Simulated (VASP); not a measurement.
# Sn4HO8 in VASP: single point with PBE

Aim: the single point of Sn4HO8 with PBE.

All numbers are computed with VASP 6.6.1; they aren't measurements. Logs are shortened: lines on timing, memory, paths and dates and some standing lists are left out, and cuts for length are marked.

## (1) The cell of the first run

The cell holds a slab with vacuum, 26 atoms: a = 6.701 Å, b = 6.373 Å, c = 18.404 Å, α = 90.00°, β = 90.00°, γ = 90.00°.

## (2) Single point, PBE

File INCAR:

```
SYSTEM = Sn4HO8
  ALGO = Normal
  AMIX = 0.1
  AMIX_MAG = 0.4
  BMIX = 1E-4
  BMIX_MAG = 1E-4
  EDIFF = 1E-6
  ENCUT = 640
  GGA = PE
  GGA_COMPAT = .False.
  ISIF = 2
  ISMEAR = 0
  LASPH = .True.
  LCHARG = .True.
  LELF = .True.
  LREAL = .False.
  LVHAR = .True.
  LWAVE = .False.
  NBANDS = 124
  NELM = 300
  NELMDL = -8
  PREC = Accurate
  SIGMA = 0.05
```

File KPOINTS:

```
k-points
0
Gamma
  2 2 1
  0 0 0
```

File POSCAR:

```
Sn4HO8
1.0
    6.7005440000      0.0000000000      0.0000000000
    0.0000000000      6.3730000000      0.0000000000
    0.0000000000      0.0000000000     18.4039890000
Sn O H
8 16 2
Direct
    0.0000000000      0.0000000000      0.0543360464
    0.5000000000      0.2500000000      0.0543360464
    0.5051609242      0.0007415660      0.2541603888
    0.0032394385      0.2437856582      0.2415739870
    0.0000000000      0.5000000000      0.0543360464
    0.5000000000      0.7500000000      0.0543360464
    0.5102994623      0.5022418013      0.2449461364
    0.0027966386      0.7599606151      0.2407426999
    0.0111740181      0.0024214656      0.1625368283
    0.1934999606      0.2500000000      0.0543360464
    0.5000000000      0.0000000000      0.1247857190
    0.8065000394      0.2500000000      0.0543360464
    0.5163177796     -0.0120655892      0.3611850127
    0.6985259704      0.2492510592      0.2304078208
    0.9984234116      0.0010797113      0.3103151713
    0.3100682571      0.2572237565      0.2416831481
    0.0047764779      0.5004153460      0.1676443623
    0.1934999606      0.7500000000      0.0543360464
    0.5000000000      0.5000000000      0.1247857190
    0.8065000394      0.7500000000      0.0543360464
    0.5649754706      0.5099097756      0.3536894637
    0.6989360864      0.7539877609      0.2279189039
    0.9838347454      0.5035209477      0.3176028306
    0.3092180277      0.7458459124      0.2393737032
    0.7134222236      0.5104026361      0.3567925410
    1.0769016665      0.5068143731      0.3584642438
```

Potentials or basis: VASP PAW PBE potentials, release 64 (Sn_d, O, H).

Launch:

```bash
> cat potpaw_PBE.64/Sn_d/POTCAR potpaw_PBE.64/O/POTCAR potpaw_PBE.64/H/POTCAR > POTCAR
> mpirun -np 4 vasp_std > vasp.out
```

OUTCAR:

```text
SYSTEM = Sn4HO8
   AMIX = 0.1
   AMIX_MAG = 0.4
   EDIFF = 1E-6
   ENCUT = 640
   GGA = PE
   ISIF = 2
   ISMEAR = 0
   LASPH = .True.
   LREAL = .False.
   NELM = 300
   NELMDL = -8
   PREC = Accurate

 ion  position               nearest neighbor table
   1  0.000  0.000  0.054-   9 1.99  10 2.05  12 2.05  18 2.05  20 2.05   5 3.19   5 3.19   2 3.71
                             6 3.71   2 3.71   6 3.71   8 3.76
   2  0.500  0.250  0.054-  10 2.05  12 2.05  11 2.05  19 2.05   6 3.19   6 3.19   1 3.71   5 3.71
                             1 3.71   5 3.71
   3  0.505  0.001  0.254-  13 1.97  14 2.09  22 2.10  16 2.11  24 2.11  11 2.38   7 3.18   7 3.20
                             8 3.68   4 3.69   8 3.71   4 3.71
   4  0.003  0.244  0.242-  15 2.00  14 2.05  16 2.06   9 2.12  17 2.13  23 2.17   8 3.08   8 3.29
                             3 3.69   7 3.69   3 3.71
   5  0.000  0.500  0.054-  10 2.05  12 2.05  18 2.05  20 2.05  17 2.09   1 3.19   1 3.19   2 3.71
                             6 3.71   2 3.71   6 3.71
   6  0.500  0.750  0.054-  18 2.05  20 2.05  19 2.05  11 2.05   2 3.19   2 3.19   5 3.71   1 3.71
                             1 3.71   5 3.71
   7  0.510  0.502  0.245-  21 2.04  24 2.06  16 2.06  14 2.06  22 2.07  19 2.21   3 3.18   3 3.20
                             8 3.69   4 3.69
   8  0.003  0.760  0.241-  15 2.00  22 2.05  24 2.06   9 2.11  17 2.13  23 2.17   4 3.08   4 3.29
                             3 3.68   7 3.69   3 3.71   1 3.76
   9  0.011  0.002  0.163-   1 1.99   8 2.11   4 2.12
  10  0.193  0.250  0.054-   2 2.05   1 2.05   5 2.05
  11  0.500  0.000  0.125-   2 2.05   6 2.05   3 2.38
  12  0.807  0.250  0.054-   2 2.05   1 2.05   5 2.05
  13  0.516  0.988  0.361-   3 1.97
  14  0.699  0.249  0.230-   4 2.05   7 2.06   3 2.09
  15  0.998  0.001  0.310-   4 2.00   8 2.00
  16  0.310  0.257  0.242-   4 2.06   7 2.06   3 2.11
  17  0.005  0.500  0.168-   5 2.09   4 2.13   8 2.13
  18  0.193  0.750  0.054-   6 2.05   5 2.05   1 2.05
  19  0.500  0.500  0.125-   2 2.05   6 2.05   7 2.21
  20  0.807  0.750  0.054-   6 2.05   5 2.05   1 2.05
  21  0.565  0.510  0.354-  25 1.00   7 2.04
  22  0.699  0.754  0.228-   8 2.05   7 2.07   3 2.10
  23  0.984  0.504  0.318-  26 0.98   8 2.17   4 2.17
  24  0.309  0.746  0.239-   8 2.06   7 2.06   3 2.11
  25  0.713  0.510  0.357-  21 1.00
  26  0.077  0.507  0.358-  23 0.98

  LATTYP: Found a simple orthorhombic cell.
 ALAT       =     6.3730000000
 B/A-ratio  =     1.0513955751
 C/A-ratio  =     2.8878062137

  Lattice vectors:

 A1 = (   0.0000000000,  -6.3730000000,   0.0000000000)
 A2 = (   6.7005440000,   0.0000000000,   0.0000000000)
 A3 = (   0.0000000000,   0.0000000000,  18.4039890000)

Analysis of symmetry for initial positions (statically):
=====================================================================
 Subroutine PRICEL returns:
 Original cell was already a primitive cell.

 Routine SETGRP: Setting up the symmetry group for a
 simple orthorhombic supercell.

 Subroutine GETGRP returns: Found  1 space group operations
 (whereof  1 operations were pure point group operations)
 out of a pool of  8 trial point group operations.

The static configuration has the point symmetry C_1 .

Analysis of symmetry for dynamics (positions and initial velocities):
=====================================================================
 Subroutine PRICEL returns:
 Original cell was already a primitive cell.

 Routine SETGRP: Setting up the symmetry group for a
 simple orthorhombic supercell.

 Subroutine GETGRP returns: Found  1 space group operations
 (whereof  1 operations were pure point group operations)
 out of a pool of  8 trial point group operations.

The dynamic configuration has the point symmetry C_1 .

 Subroutine INISYM returns: Found  1 space group operations
 (whereof  1 operations are pure point group operations),
 and found     1 'primitive' translations

----------------------------------------------------------------------------------------

                                     Primitive cell

  volume of cell :     785.8976

  direct lattice vectors                    reciprocal lattice vectors
     6.700544000  0.000000000  0.000000000     0.149241614  0.000000000  0.000000000
     0.000000000  6.373000000  0.000000000     0.000000000  0.156911972  0.000000000
     0.000000000  0.000000000 18.403989000     0.000000000  0.000000000  0.054336046

  length of vectors
     6.700544000  6.373000000 18.403989000     0.149241614  0.156911972  0.054336046

  position of ions in fractional coordinates (direct lattice)
     0.000000000  0.000000000  0.054336046
     0.500000000  0.250000000  0.054336046
     0.505160924  0.000741566  0.254160389
     0.003239439  0.243785658  0.241573987
     0.000000000  0.500000000  0.054336046
     0.500000000  0.750000000  0.054336046
[... 18 lines left out ...]
     0.713422224  0.510402636  0.356792541
     0.076901666  0.506814373  0.358464244

  ion indices of the primitive-cell ions
   primitive index   ion index
                 1           1
                 2           2
                 3           3
                 4           4
                 5           5
                 6           6
[... 18 lines left out ...]
                25          25
                26          26

----------------------------------------------------------------------------------------

 KPOINTS: k-points

Automatic generation of k-mesh.
 Grid dimensions read from file:
 generate k-points for:    2    2    1

 Generating k-lattice:

  Cartesian coordinates                     Fractional coordinates (reciprocal lattice)
     0.074620807  0.000000000  0.000000000     0.500000000  0.000000000  0.000000000
     0.000000000  0.078455986  0.000000000     0.000000000  0.500000000  0.000000000
     0.000000000  0.000000000  0.054336046     0.000000000  0.000000000  1.000000000

  Length of vectors
     0.074620807  0.078455986  0.054336046

  Shift w.r.t. Gamma in fractional coordinates (k-lattice)
     0.000000000  0.000000000  0.000000000

 Subroutine IBZKPT returns following result:
 ===========================================

 Found      4 irreducible k-points:

 Following reciprocal coordinates:
            Coordinates               Weight
  0.000000  0.000000  0.000000      1.000000
  0.500000  0.000000  0.000000      1.000000
  0.000000  0.500000  0.000000      1.000000
  0.500000  0.500000  0.000000      1.000000
   k-points           NKPTS =      4   k-points in BZ     NKDIM =      4   number of bands    NBANDS=    124
   number of dos      NEDOS =    301   number of ions     NIONS =     26
   total plane-waves  NPLWV = 483840
   dimension x,y,z NGX =    56 NGY =   54 NGZ =  160
   dimension x,y,z NGXF=   112 NGYF=  108 NGZF=  320
   ions per type =               8  16   2
   NGX,Y,Z   is equivalent  to a cutoff of  13.89, 14.09, 14.45 a.u.
   NGXF,Y,Z  is equivalent  to a cutoff of  27.79, 28.17, 28.91 a.u.
 SYSTEM =  Sn4HO8
   PREC   = accura    normal or accurate (medium, high low for compatibility)
   ISTART =      0    job   : 0-new  1-cont  2-samecut
   ICHARG =      2    charge: 1-file 2-atom 10-const
   ISPIN  =      1    spin polarized calculation?
   LNONCOLLINEAR =      F non collinear calculations
   LSORBIT =      F    spin-orbit coupling
   LASPH  =      T    aspherical Exc in radial PAW
   ENCUT  =  640.0 eV  47.04 Ry    6.86 a.u.  13.82 13.15 37.96*2*pi/ulx,y,z
   NELM   =    300;   NELMIN=  2; NELMDL= -8     # of ELM steps
   EDIFF  = 0.1E-05   stopping-criterion for ELM
   LREAL  =      F    real-space projection
   EDIFFG = 0.1E-04   stopping-criterion for IOM
   NSW    =      0    number of steps for IOM
   IBRION =     -1    ionic relax: 0-MD 1-quasi-New 2-CG
   NFREE  =      0    steps in history (QN), initial steepest desc. (CG)
   ISIF   =      2    stress and relaxation
   ISYM   =      2    0-nonsym 1-usesym 2-fastsym
   POTIM  = 0.5000    time-step for ionic-motion
   TEBEG  =    0.0;   TEEND  =   0.0 temperature during run
   PSTRESS=    0.0 pullay stress
   NELECT =     210.0000    total number of electrons
   NUPDOWN=      -1.0000    fix difference up-down
   EMIN   =  10.00;   EMAX   =-10.00  energy-range for DOS
   EFERMI =   0.00;   METHOD = LEGACY
   ISMEAR =     0;   SIGMA  =   0.05  broadening in eV -4-tet -1-fermi 0-gaus
   EFERMI_NEDOS =   21; number of points for ismear=-14 and -15
   IALGO  =     38    algorithm
   IMIX   =      4    mixing-type and parameters
     AMIX     =   0.10;   BMIX     =  0.00
     AMIX_MAG =   0.40;   BMIX_MAG =  0.00
  volume/ion in A,a.u.               =      30.23       203.98
  Fermi-wavevector in a.u.,A,eV,Ry     =   1.054450  1.992621 15.127836  1.111865
  Thomas-Fermi vector in A             =   2.189611
   LORBIT       =      0    0 simple, 1 ext, 2 COOP (PROOUT), +10 PAW based schemes
   GGA     = PE    functional components
   LHFCALC =     F    Hartree Fock is set to
   AEXX    =    0.0000 exact exchange contribution
   IVDW    =     0    specifies the selected vdW correction
   LEPSILON=     F    determine dielectric tensor
   LRPA    =     F    only Hartree local field effects (RPA)
 non-spin polarized calculation
 Gauss-broadening in eV      SIGMA  =   0.05
  energy-cutoff  :      640.00
  volume of cell :      785.90
 maximum number of plane-waves:     28912
 NGX is ok and might be reduce to    56

 number of electron     210.0000025 magnetization

 Free energy of the ion-electron system (eV)
  ---------------------------------------------------
  ext. energy  EPLUGINS =         0.00000000
  ---------------------------------------------------
  free energy    TOTEN  =      -146.75801139 eV

  energy without entropy =     -146.71758905  energy(sigma->0) =     -146.73780022

 E-fermi :  -0.9135     XC(G=0):  -5.0737

 val. band max:       -0.9207218024   @ k =   0.5000   0.5000   0.0000
 cond. band min:      -0.8912838848   @ k =   0.0000   0.0000   0.0000
 fundamental gap:      0.0294379176
 Fermi energy:        -0.9134669590

 k-point     1 :       0.0000    0.0000    0.0000
  band No.  band energies     occupation
      1     -23.9072      2.00000
      2     -23.8477      2.00000
      3     -23.2105      2.00000
      4     -23.0460      2.00000
      5     -23.0401      2.00000
      6     -23.0230      2.00000
[... 109 lines left out ...]
    116       4.1647      0.00000
    117       4.6431      0.00000

 k-point     2 :       0.5000    0.0000    0.0000
  band No.  band energies     occupation
      1     -24.0098      2.00000
      2     -23.7580      2.00000
      3     -23.2114      2.00000
      4     -23.0455      2.00000
      5     -23.0369      2.00000
      6     -23.0231      2.00000
[... 109 lines left out ...]
    116       4.2723      0.00000
    117       4.5014      0.00000

 k-point     3 :       0.0000    0.5000    0.0000
  band No.  band energies     occupation
      1     -23.6013      2.00000
      2     -23.5713      2.00000
      3     -23.4994      2.00000
      4     -23.4877      2.00000
      5     -23.0233      2.00000
      6     -23.0153      2.00000
[... 109 lines left out ...]
    116       4.2583      0.00000
    117       4.4872      0.00000

 k-point     4 :       0.5000    0.5000    0.0000
  band No.  band energies     occupation
      1     -23.6997      2.00000
      2     -23.6035      2.00000
      3     -23.4981      2.00000
      4     -23.4194      2.00000
      5     -23.0231      2.00000
      6     -23.0145      2.00000
[... 109 lines left out ...]
    116       4.3034      0.00000
    117       4.5587      0.00000
 [bands above 117 left out]

------------------------ aborting loop because EDIFF is reached ----------------------------------------

  FORCE on cell =-STRESS in cart. coord.  units (eV):
  Direction    XX          YY          ZZ          XY          YZ          ZX
  --------------------------------------------------------------------------------------
  -------------------------------------------------------------------------------------
  Total       28.5249063     14.2825636     -2.3354429     -0.0032357     -0.2623215     -0.8614427
  in kB       58.1525631     29.1172799     -4.7611723     -0.0065964     -0.5347841     -1.7561882
  external PRESSURE =      27.5028903 kB  Pullay stress =       0.0000000 kB

 VOLUME and BASIS-vectors are now :
 -----------------------------------------------------------------------------
  energy-cutoff  :      640.00
  volume of cell :      785.90
      direct lattice vectors                 reciprocal lattice vectors
     6.700544000  0.000000000  0.000000000     0.149241614  0.000000000  0.000000000
     0.000000000  6.373000000  0.000000000     0.000000000  0.156911972  0.000000000
     0.000000000  0.000000000 18.403989000     0.000000000  0.000000000  0.054336046

 POSITION                                       TOTAL-FORCE (eV/Angst)
 -----------------------------------------------------------------------------------
      0.00000      0.00000      1.00000         0.030208      0.013790      2.115015
      3.35027      1.59325      1.00000        -0.000715      0.011322      0.754904
      3.38485      0.00473      4.67756         0.055618      0.000565     -0.121900
      0.02171      1.55365      4.44592         0.040376      0.039556     -0.030591
      0.00000      3.18650      1.00000         0.037283     -0.006926      2.868829
      3.35027      4.77975      1.00000         0.003435     -0.011726      0.761431
[... 18 lines left out ...]
      4.78032      3.25280      6.56641        -0.562857      0.008254      0.115305
      0.51528      3.22993      6.59717         0.095014     -0.027048     -0.078027
 -----------------------------------------------------------------------------------
    total drift:                               -0.004003     -0.000785      0.004383

  FREE ENERGIE OF THE ION-ELECTRON SYSTEM (eV)
  ---------------------------------------------------
  free  energy   TOTEN  =      -146.7580113857 eV

  energy  without entropy=     -146.7175890519  energy(sigma->0) =     -146.73780022
```

It took 19 min on 4 MPI ranks of AMD EPYC 9R14 (Zen 4), shared host; peak memory 0.44 GiB.

Results:

```yaml
Free_energy: -146.7580 eV
Largest_force: 2.869 eV/Å
Band_gap_on_the_k_mesh: zero (bands 105 and 106 overlap by 0.03 eV)
```

Forces in eV/Å, atoms in the order of the input:
```
Sn   0.030  0.014  2.115
Sn  -0.001  0.011  0.755
Sn   0.056  0.001 -0.122
Sn   0.040  0.040 -0.031
Sn   0.037 -0.007  2.869
Sn   0.003 -0.012  0.761
Sn  -0.002 -0.007 -0.139
Sn   0.038 -0.045 -0.032
O    0.059 -0.010  0.020
O   -0.768  0.166 -1.441
O   -0.114  0.064 -0.421
O    0.800  0.109 -1.374
O    0.070  0.010  0.118
O    0.034  0.003 -0.024
O    0.027 -0.004  0.093
O    0.037 -0.015  0.024
O    0.034 -0.002  0.008
O   -0.792 -0.147 -1.417
O   -0.074 -0.026 -0.324
O    0.827 -0.095 -1.359
O    0.062 -0.016  0.052
O    0.029 -0.011 -0.009
O    0.000 -0.007 -0.188
O    0.034  0.005  0.028
H   -0.563  0.008  0.115
H    0.095 -0.027 -0.078
```

Caveat: the k points lie up to 0.49 Å⁻¹ apart; there is no dipole correction, which matters where the two faces differ; spin-orbit coupling is left out, which moves the levels of the heavy elements.

The gap in the log of VASP goes by the Fermi energy; the results here count the filled bands.